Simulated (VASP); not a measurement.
Write the native input for VASP 6.6.1 that does the following.

```yaml
Task: single point
Functional: PBE
Potentials_or_basis: VASP PAW PBE potentials, release 64 (Al, Nb_sv, F)
Cutoff: 520 eV
k_mesh: 8 × 8 × 6
Occupations: gaussian, width 0.1 eV
Spin: no spin polarisation
Dipole_correction: no
Further_INCAR_settings: ALGO = Normal; EDIFF = 1e-07; NBANDS = 33
```

The structure of NbAl4F3 lies in POSCAR:

```
NbAl4F3
1.0
    2.8409210483     -4.0859301601     -0.0084153150
    2.8409210483      4.0859301601     -0.0084153150
   -0.9016540152      0.0000000000      5.8047225840
Al Nb F
4 1 3
Direct
    0.8506070577      0.3511762784      0.3243113381
    0.3511762784      0.8506070577      0.3243113381
    0.3204379584      0.3204379584      0.1042843400
    0.9009918916      0.9009918916      0.6358751110
    0.8264337989      0.8264337989      0.1750478943
    0.2159244175      0.2159244175      0.7897498840
    0.6584128972      0.9547720402      0.8285537521
    0.9547720402      0.6584128972      0.8285537521
```

The cell was generated, and may not be a known phase.

One way to write it, as run:

INCAR

```
PREC     = Accurate       # precision mode
ENCUT    = 520            # plane-wave cutoff, eV
EDIFF    = 1E-7           # SCF threshold, eV
ISMEAR   = 0              # smearing method
SIGMA    = 0.1            # smearing width, eV
LREAL    = False          # projectors in reciprocal space
LASPH    = True           # aspherical terms in the spheres
NELM     = 60             # most SCF steps
ALGO     = Normal         # electronic algorithm
ISIF     = 2              # what is computed and relaxed
LWAVE    = False          # write WAVECAR
LCHARG   = False          # write CHGCAR
GGA      = PE             # functional
NBANDS   = 33             # bands
```

KPOINTS

```
Automatic mesh
0
Gamma
  8 8 6
```

Potentials or basis: VASP PAW PBE potentials, release 64 (Al, Nb_sv, F).

Launch:

```console
$ cat potpaw_PBE.64/Al/POTCAR potpaw_PBE.64/Nb_sv/POTCAR potpaw_PBE.64/F/POTCAR > POTCAR
$ mpirun -np 1 vasp_std > vasp.out
```

Results of the run:

```
Pressure               : -0.1 GPa
Largest force          : 0.103 eV/Å
Band gap on the k mesh : zero (bands 23 and 24 overlap by 0.60 eV)
```

Run time: 9.5 min on 1 thread of Intel(R) Xeon(R) Platinum 8488C (Sapphire Rapids), with other jobs on the host, peak memory 0.56 GiB.
